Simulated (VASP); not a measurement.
Runs of VASP 6.6.1 on Ca. The structure is that of space group I4/mmm (No. 139), or close to it. The cells are those of the table. 

```csv
cell,further INCAR settings,gap on the mesh (eV),pressure (GPa)
"a = 3.949 Å, angles 106.9, 106.9, 114.8°, 1 atom",ALGO = Fast; EDIFF = 1e-06; NBANDS = 11,none,-2.9
"a = 3.752 Å, angles 110.9, 110.9, 106.7°, 1 atom",ALGO = Fast; EDIFF = 1e-07; NBANDS = 11,none,-1.2
"a = 4.010 Å, angles 108.2, 108.2, 112.1°, 1 atom",ALGO = Fast; EDIFF = 1e-06; NBANDS = 11,none,-3.3
"a = 3.820 Å, angles 112.3, 112.3, 104.0°, 1 atom",ALGO = Fast; EDIFF = 1e-06; NBANDS = 11,none,(a)
"a = 3.946 Å, angles 110.8, 110.8, 106.8°, 1 atom",ALGO = Fast; EDIFF = 1e-07; NBANDS = 11,none,-2.9
```

Alike in all rows: task single point; level LDA; potentials or basis VASP PAW LDA potentials, release 64 (Ca_sv); no spin polarisation; k mesh 16 × 16 × 16; cutoff (eV) 520; smearing gaussian 0.15 eV.

**Question.** Fill in the values left out.

**Answer.** (a) -1.9.

Caveats: the cell stands under tension (at least some runs).

A gap of «none» marks levels without a gap at the run's occupations.

Run times: 5 timed runs behind this (LDA single point) needed 67 to 98 s of wall time each (median 80 s), on one MPI rank of AMD EPYC 9R45 (Zen 5). Launch command: `mpirun -np 1 vasp_std > vasp.out`. The hosts were shared, so the times are rough.
